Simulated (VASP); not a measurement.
# Cr (P6_3/mmc) in VASP: notebook, part 2 of 2

VASP 6.6.1. The steps go on from the part before.

## 3. Single point, PBE

This run uses another cell than the first one, of 13.84 Å³/atom.

INCAR reads:

```
PREC = Accurate ; ENCUT = 700
EDIFF = 1E-6 ; ISMEAR = 0
SIGMA = 0.1 ; LREAL = F
LASPH = T ; NELM = 120
ALGO = Normal ; ISIF = 2
LWAVE = F ; LCHARG = F
GGA = PE ; NBANDS = 36
GGA_COMPAT = F
```

KPOINTS reads:

```
regular mesh
0
Gamma
  12 12 10
```

POSCAR reads:

```
Cr
1.0
    3.8279718897      0.0000000000      0.0000000000
   -1.9139859448      3.3151209014      0.0000000000
    0.0000000000      0.0000000000      4.3628979968
Cr
4
Direct
    0.0000000000      0.0000000000      0.2500000000
    0.0000000000      0.0000000000      0.7500000000
    0.3333333333      0.6666666667      0.7500000000
    0.6666666667      0.3333333333      0.2500000000
```

Potentials or basis: VASP PAW PBE potentials, release 64 (Cr_sv).

Launch:

```console
$ cat potpaw_PBE.64/Cr_sv/POTCAR > POTCAR
$ mpirun -np 1 vasp_std > vasp.out
```

OUTCAR:

```text
PREC = Accurate
   ENCUT = 700
   EDIFF = 1E-6
   ISMEAR = 0
   LREAL = F
   LASPH = T
   NELM = 120
   ISIF = 2
   GGA = PE

 ion  position               nearest neighbor table
   1  0.000  0.000  0.250-   2 2.18   2 2.18   4 2.21   4 2.21   4 2.21
   2  0.000  0.000  0.750-   1 2.18   1 2.18   3 2.21   3 2.21   3 2.21
   3  0.333  0.667  0.750-   2 2.21   2 2.21   2 2.21
   4  0.667  0.333  0.250-   1 2.21   1 2.21   1 2.21

  LATTYP: Found a hexagonal cell.
 ALAT       =     3.8279718897
 C/A-ratio  =     1.1397413885

  Lattice vectors:

 A1 = (   3.8279718897,   0.0000000000,   0.0000000000)
 A2 = (  -1.9139859448,   3.3151209014,   0.0000000000)
 A3 = (   0.0000000000,   0.0000000000,   4.3628979968)

Analysis of symmetry for initial positions (statically):
=====================================================================
 Subroutine PRICEL returns:
 Original cell was already a primitive cell.

 Routine SETGRP: Setting up the symmetry group for a
 hexagonal supercell.

 Subroutine GETGRP returns: Found 24 space group operations
 (whereof 12 operations were pure point group operations)
 out of a pool of 24 trial point group operations.

The static configuration has the point symmetry D_3d.
 The point group associated with its full space group is D_6h.

Analysis of symmetry for dynamics (positions and initial velocities):
=====================================================================
 Subroutine PRICEL returns:
 Original cell was already a primitive cell.

 Routine SETGRP: Setting up the symmetry group for a
 hexagonal supercell.

 Subroutine GETGRP returns: Found 24 space group operations
 (whereof 12 operations were pure point group operations)
 out of a pool of 24 trial point group operations.

The dynamic configuration has the point symmetry D_3d.
 The point group associated with its full space group is D_6h.

 Subroutine INISYM returns: Found 24 space group operations
 (whereof 12 operations are pure point group operations),
 and found     1 'primitive' translations

----------------------------------------------------------------------------------------

                                     Primitive cell

  volume of cell :      55.3660

  direct lattice vectors                    reciprocal lattice vectors
     3.827971890  0.000000000  0.000000000     0.261234938  0.150824062  0.000000000
    -1.913985945  3.315120901  0.000000000     0.000000000  0.301648124  0.000000000
     0.000000000  0.000000000  4.362897997     0.000000000  0.000000000  0.229205450

  length of vectors
     3.827971890  3.827971890  4.362897997     0.301648124  0.301648124  0.229205450

  position of ions in fractional coordinates (direct lattice)
     0.000000000  0.000000000  0.250000000
     0.000000000  0.000000000  0.750000000
     0.333333333  0.666666667  0.750000000
     0.666666667  0.333333333  0.250000000

  ion indices of the primitive-cell ions
   primitive index   ion index
                 1           1
                 2           2
                 3           3
                 4           4

----------------------------------------------------------------------------------------

 KPOINTS: regular mesh

Automatic generation of k-mesh.
 Grid dimensions read from file:
 generate k-points for:   12   12   10

 Generating k-lattice:

  Cartesian coordinates                     Fractional coordinates (reciprocal lattice)
     0.021769578  0.012568672  0.000000000     0.083333333  0.000000000  0.000000000
     0.000000000  0.025137344  0.000000000     0.000000000  0.083333333  0.000000000
     0.000000000  0.000000000  0.022920545     0.000000000  0.000000000  0.100000000

  Length of vectors
     0.025137344  0.025137344  0.022920545

  Shift w.r.t. Gamma in fractional coordinates (k-lattice)
     0.000000000  0.000000000  0.000000000

 Subroutine IBZKPT returns following result:
 ===========================================

 Found    114 irreducible k-points:

 Following reciprocal coordinates:
            Coordinates               Weight
  0.000000  0.000000  0.000000      1.000000
  0.083333  0.000000  0.000000      6.000000
  0.166667 -0.000000  0.000000      6.000000
  0.250000 -0.000000  0.000000      6.000000
  0.333333 -0.000000  0.000000      6.000000
  0.416667 -0.000000  0.000000      6.000000
[... 16 lines left out ...]
  0.250000 -0.000000  0.100000     12.000000
  0.333333 -0.000000  0.100000     12.000000
 [... further k-points ...]
   k-points           NKPTS =    114   k-points in BZ     NKDIM =    114   number of bands    NBANDS=     36
   number of dos      NEDOS =    301   number of ions     NIONS =      4
   total plane-waves  NPLWV =  51840
   dimension x,y,z NGX =    36 NGY =   36 NGZ =   40
   dimension x,y,z NGXF=    72 NGYF=   72 NGZF=   80
   ions per type =               4
   NGX,Y,Z   is equivalent  to a cutoff of  15.63, 15.63, 15.24 a.u.
   NGXF,Y,Z  is equivalent  to a cutoff of  31.27, 31.27, 30.48 a.u.
 SYSTEM =  unknown system
   PREC   = accura    normal or accurate (medium, high low for compatibility)
   ISTART =      0    job   : 0-new  1-cont  2-samecut
   ICHARG =      2    charge: 1-file 2-atom 10-const
   ISPIN  =      1    spin polarized calculation?
   LNONCOLLINEAR =      F non collinear calculations
   LSORBIT =      F    spin-orbit coupling
   LASPH  =      T    aspherical Exc in radial PAW
   ENCUT  =  700.0 eV  51.45 Ry    7.17 a.u.   8.26  8.26  9.41*2*pi/ulx,y,z
   NELM   =    120;   NELMIN=  2; NELMDL= -5     # of ELM steps
   EDIFF  = 0.1E-05   stopping-criterion for ELM
   LREAL  =      F    real-space projection
   EDIFFG = 0.1E-04   stopping-criterion for IOM
   NSW    =      0    number of steps for IOM
   IBRION =     -1    ionic relax: 0-MD 1-quasi-New 2-CG
   NFREE  =      0    steps in history (QN), initial steepest desc. (CG)
   ISIF   =      2    stress and relaxation
   ISYM   =      2    0-nonsym 1-usesym 2-fastsym
   POTIM  = 0.5000    time-step for ionic-motion
   TEBEG  =    0.0;   TEEND  =   0.0 temperature during run
   PSTRESS=    0.0 pullay stress
   NELECT =      56.0000    total number of electrons
   NUPDOWN=      -1.0000    fix difference up-down
   EMIN   =  10.00;   EMAX   =-10.00  energy-range for DOS
   EFERMI =   0.00;   METHOD = LEGACY
   ISMEAR =     0;   SIGMA  =   0.10  broadening in eV -4-tet -1-fermi 0-gaus
   EFERMI_NEDOS =   21; number of points for ismear=-14 and -15
   IALGO  =     38    algorithm
   IMIX   =      4    mixing-type and parameters
     AMIX     =   0.40;   BMIX     =  1.00
     AMIX_MAG =   1.60;   BMIX_MAG =  1.00
  volume/ion in A,a.u.               =      13.84        93.41
  Fermi-wavevector in a.u.,A,eV,Ry     =   1.643324  3.105431 36.742707  2.700513
  Thomas-Fermi vector in A             =   2.733477
   LORBIT       =      0    0 simple, 1 ext, 2 COOP (PROOUT), +10 PAW based schemes
   GGA     = PE    functional components
   LHFCALC =     F    Hartree Fock is set to
   AEXX    =    0.0000 exact exchange contribution
   IVDW    =     0    specifies the selected vdW correction
   LEPSILON=     F    determine dielectric tensor
   LRPA    =     F    only Hartree local field effects (RPA)
 non-spin polarized calculation
 Gauss-broadening in eV      SIGMA  =   0.10
  energy-cutoff  :      700.00
  volume of cell :       55.37
 maximum number of plane-waves:      2353
 NGX is ok and might be reduce to    36

 number of electron      56.0000013 magnetization

 Free energy of the ion-electron system (eV)
  ---------------------------------------------------
  ext. energy  EPLUGINS =         0.00000000
  ---------------------------------------------------
  free energy    TOTEN  =       -34.19920201 eV

  energy without entropy =      -34.18332940  energy(sigma->0) =      -34.19126570

 E-fermi :  10.7639     XC(G=0): -12.4711

 val. band max:       10.7623268373   @ k =   0.4167   0.1667   0.3000
 cond. band min:      10.7886910386   @ k =   0.4167   0.0833   0.2000
 fundamental gap:      0.0263642013
 Fermi energy:        10.7639042002

 k-point     1 :       0.0000    0.0000    0.0000
  band No.  band energies     occupation
      1     -60.7087      2.00000
      2     -60.6063      2.00000
      3     -60.2606      2.00000
      4     -60.0210      2.00000
      5     -32.7600      2.00000
      6     -32.2909      2.00000
[... 925 lines left out ...]
     35      13.2905      0.00000
     36      13.5961      0.00000

 [... further k-points ...]

------------------------ aborting loop because EDIFF is reached ----------------------------------------

  FORCE on cell =-STRESS in cart. coord.  units (eV):
  Direction    XX          YY          ZZ          XY          YZ          ZX
  --------------------------------------------------------------------------------------
  -------------------------------------------------------------------------------------
  Total       -0.2080722     -0.2080722     -0.2629014     -0.0000000     -0.0000000      0.0000000
  in kB       -6.0211794     -6.0211794     -7.6078228     -0.0000000     -0.0000000      0.0000000
  external PRESSURE =      -6.5500605 kB  Pullay stress =       0.0000000 kB

 VOLUME and BASIS-vectors are now :
 -----------------------------------------------------------------------------
  energy-cutoff  :      700.00
  volume of cell :       55.37
      direct lattice vectors                 reciprocal lattice vectors
     3.827971890  0.000000000  0.000000000     0.261234938  0.150824062  0.000000000
    -1.913985945  3.315120901  0.000000000     0.000000000  0.301648124  0.000000000
     0.000000000  0.000000000  4.362897997     0.000000000  0.000000000  0.229205450

 POSITION                                       TOTAL-FORCE (eV/Angst)
 -----------------------------------------------------------------------------------
      0.00000      0.00000      1.09072        -0.000000      0.000000      0.000000
      0.00000      0.00000      3.27217        -0.000000     -0.000000      0.000000
     -0.00000      2.21008      3.27217         0.000000      0.000000     -0.000000
      1.91399      1.10504      1.09072        -0.000000     -0.000000      0.000000
 -----------------------------------------------------------------------------------
    total drift:                               -0.000000      0.000000     -0.000000

  FREE ENERGIE OF THE ION-ELECTRON SYSTEM (eV)
  ---------------------------------------------------
  free  energy   TOTEN  =       -34.1992020086 eV

  energy  without entropy=      -34.1833293952  energy(sigma->0) =      -34.19126570
```

OSZICAR:

```text
N       E                     dE             d eps       ncg     rms          rms(c)
DAV:   1     0.140005802122E+04    0.14001E+04   -0.35397E+04 10856   0.643E+03
DAV:   2     0.127965812944E+03   -0.12721E+04   -0.12500E+04 10548   0.126E+03
DAV:   3    -0.113743055593E+02   -0.13934E+03   -0.13439E+03 10416   0.477E+02
DAV:   4    -0.314005767094E+02   -0.20026E+02   -0.19195E+02 13496   0.152E+02
DAV:   5    -0.364548257629E+02   -0.50542E+01   -0.50227E+01 15644   0.535E+01    0.242E+01
DAV:   6    -0.543020458459E+02   -0.17847E+02   -0.18526E+02 14592   0.180E+02    0.630E+01
DAV:   7    -0.340536686496E+02    0.20248E+02   -0.15559E+02 14840   0.107E+02    0.131E+01
DAV:   8    -0.340820040207E+02   -0.28335E-01   -0.11561E+01 15912   0.380E+01    0.575E+00
DAV:   9    -0.341612813942E+02   -0.79277E-01   -0.13646E+00 14600   0.130E+01    0.496E+00
DAV:  10    -0.341836737429E+02   -0.22392E-01   -0.62258E-01 14748   0.992E+00    0.240E+00
DAV:  11    -0.342004281041E+02   -0.16754E-01   -0.14076E-01 15912   0.294E+00    0.678E-01
DAV:  12    -0.341989777174E+02    0.14504E-02   -0.38127E-02 14548   0.243E+00    0.329E-01
DAV:  13    -0.341991884117E+02   -0.21069E-03   -0.52539E-03 15336   0.972E-01    0.119E-01
DAV:  14    -0.341991944561E+02   -0.60444E-05   -0.91478E-04 15544   0.290E-01    0.298E-02
DAV:  15    -0.341991980530E+02   -0.35969E-05   -0.20550E-04 15528   0.140E-01    0.958E-03
DAV:  16    -0.341992012484E+02   -0.31955E-05   -0.30270E-05 14644   0.504E-02    0.271E-03
DAV:  17    -0.341992020086E+02   -0.76012E-06   -0.47591E-06  9400   0.138E-02
   1 F= -.34199202E+02 E0= -.34191266E+02  d E =-.158726E-01
```

Run time: 6.1 min. Hardware: 1 thread of Intel Xeon 6975P-C (Granite Rapids), shared host; peak memory 0.38 GiB.

Results:

* Free energy: -34.1992 eV
* Pressure: -0.7 GPa
* Band gap on the k mesh: zero (bands 28 and 29 overlap by 0.50 eV)

Stress tensor (GPa, compression positive):
```
-0.60  0.00  0.00
 0.00 -0.60  0.00
 0.00  0.00 -0.76
```

Caveat: the run has no spin polarisation.

## 4. Single point, PBE, collinear spin, ferromagnetic start

This run uses another cell than the first one, of 13.31 Å³/atom.

INCAR reads:

```
SYSTEM = Cr
ALGO = Normal
EDIFF = 1E-6
ENCUT = 700
GGA = PE
GGA_COMPAT = .False.
ISIF = 2
ISMEAR = 0
ISPIN = 2
LASPH = .True.
LCHARG = .False.
LMAXMIX = 4
LORBIT = 11
LREAL = .False.
LWAVE = .False.
MAGMOM = 3 3 3 3
NBANDS = 40
NELM = 200
PREC = Accurate
SIGMA = 0.1
```

KPOINTS reads:

```
k-points
0
Gamma
  6 6 4
  0 0 0
```

POSCAR reads:

```
Cr
1.0
    3.3400679813      0.0000000000      0.0000000000
   -1.6700339906      2.8925837222      0.0000000000
    0.0000000000      0.0000000000      5.5111121691
Cr
4
Direct
    0.3333333333      0.6666666667      0.4375000000
    0.6666666667      0.3333333333      0.9375000000
    0.6666666667      0.3333333333      0.5625000000
    0.3333333333      0.6666666667      0.0625000000
```

Potentials or basis: VASP PAW PBE potentials, release 64 (Cr_sv).

Launch:

```console
$ cat potpaw_PBE.64/Cr_sv/POTCAR > POTCAR
$ mpirun -np 1 vasp_std > vasp.out
```

OUTCAR:

```text
SYSTEM = Cr
   EDIFF = 1E-6
   ENCUT = 700
   GGA = PE
   ISIF = 2
   ISMEAR = 0
   ISPIN = 2
   LASPH = .True.
   LORBIT = 11
   LREAL = .False.
   NELM = 200
   PREC = Accurate

 ion  position               nearest neighbor table
   1  0.333  0.667  0.438-   3 2.05   3 2.05   3 2.05   4 2.07
   2  0.667  0.333  0.938-   4 2.05   4 2.05   4 2.05   3 2.07
   3  0.667  0.333  0.562-   1 2.05   1 2.05   1 2.05   2 2.07
   4  0.333  0.667  0.062-   2 2.05   2 2.05   2 2.05   1 2.07

  LATTYP: Found a hexagonal cell.
 ALAT       =     3.3400679813
 C/A-ratio  =     1.6500000000
[... 2033 lines left out ...]
      direct lattice vectors                 reciprocal lattice vectors
     3.340067981  0.000000000  0.000000000     0.299395104  0.172855844  0.000000000
    -1.670033991  2.892583722  0.000000000     0.000000000  0.345711688  0.000000000
     0.000000000  0.000000000  5.511112169     0.000000000  0.000000000  0.181451578

 POSITION                                       TOTAL-FORCE (eV/Angst)
 -----------------------------------------------------------------------------------
     -0.00000      1.92839      2.41111        -0.000000      0.000000     -0.684719
      1.67003      0.96419      5.16667        -0.000000      0.000000     -0.684719
      1.67003      0.96419      3.10000        -0.000000      0.000000      0.684719
     -0.00000      1.92839      0.34444         0.000000      0.000000      0.684719
 -----------------------------------------------------------------------------------
    total drift:                               -0.000000      0.000000     -0.000000

  FREE ENERGIE OF THE ION-ELECTRON SYSTEM (eV)
  ---------------------------------------------------
  free  energy   TOTEN  =       -28.8762023771 eV

  energy  without entropy=      -28.8514838630  energy(sigma->0) =      -28.86384312

 total charge

# of ion       s       p       d       tot
------------------------------------------
    1        2.246   5.960   4.016  12.222
    2        2.246   5.960   4.016  12.222
    3        2.246   5.960   4.016  12.222
    4        2.246   5.960   4.016  12.222
--------------------------------------------------
tot          8.983  23.839  16.066  48.887

 magnetization (x)

# of ion       s       p       d       tot
------------------------------------------
    1       -0.000  -0.000  -0.000  -0.000
    2       -0.000  -0.000  -0.000  -0.000
    3       -0.000  -0.000  -0.000  -0.000
    4       -0.000  -0.000  -0.000  -0.000
--------------------------------------------------
tot         -0.000  -0.000  -0.000  -0.000
```

Wall time 4.2 min (1 thread of AMD EPYC 7R13 (Zen 3), shared host); peak memory 0.25 GiB.

Results:

```
Free energy                                           : -28.8762 eV
Pressure                                              : 33.1 GPa
Largest force                                         : 0.685 eV/Å
Band gap on the k mesh                                : zero (filled and empty bands overlap)
Net moment                                            : 0.00 μB per cell
Valence electrons inside the program's atomic spheres : Cr 12.22
```

Forces on the atoms (eV/Å):
```
Cr   0.000  0.000 -0.685
Cr   0.000  0.000 -0.685
Cr   0.000  0.000  0.685
Cr   0.000  0.000  0.685
```

Stress tensor (GPa, compression positive):
```
32.88  0.00  0.00
 0.00 32.88  0.00
 0.00  0.00 33.45
```

Caveat: the k points lie up to 0.36 Å⁻¹ apart; the moments typed at the start vanished in this run.

The gap in the log of VASP goes by the Fermi energy; the results here count the filled bands.